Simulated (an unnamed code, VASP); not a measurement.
# Sb: VASP beside the unnamed code

```
CELL_PARAMETERS angstrom
2.15420 1.24373 3.75800
-2.15420 1.24373 3.75800
0.00000 -2.48746 3.75800
ATOMIC_POSITIONS crystal
Sb 0.76651 0.76651 0.76651
Sb 0.23349 0.23349 0.23349
```

Alike in both runs: task relaxation of cell and atoms; functional PBE exchange alone; k mesh 8 × 8 × 8; occupations fermi-dirac, width 0.05 eV; no spin polarisation.

|  | VASP | unnamed code |
| --- | --- | --- |
| version | VASP 6.6.1 | unnamed code |
| potentials or method | VASP PAW PBE potentials, release 64 (Sb_d_GW) | unnamed-code PAW |
| plane-wave cutoff (eV) | 500 | 420 |
| valence electrons in the cell | 30 | 30 |

|  | VASP | unnamed code | unnamed code less VASP |
| --- | --- | --- | --- |
| relaxed volume (Å³/atom) | 47.41 | 64.27 | +16.864 |
| relaxed cell length with the largest relative difference (Å) | 6.037 | 8.006 | +1.9682 |

VASP's potentials were made for PBE, not for PBE exchange alone. One of these differences is far larger than is usual between the two programs; its cause wasn't traced.

Spin-orbit coupling is off throughout. Noted on VASP's run: the volume moved by over 15 %. Noted on the unnamed code's run: the volume moved by over 15 %; the plane-wave basis is chosen anew once the cell has moved, so the energies of steps on either side of that aren't comparable.

Cost of the runs:

- unnamed code: 90 s of wall time on 2 threads of an Arm Neoverse V1, started by `dft run input.yaml --threads 2 --pin off --max-ram 5120MiB --backend cpu --events-out ev --progress --plain --runs-dir out`.

Each run was timed once on a shared host, so it is rough. The unnamed code's time covers its whole relaxation, of 35 steps. The unnamed code was a development build. These times show the scale of the cost.
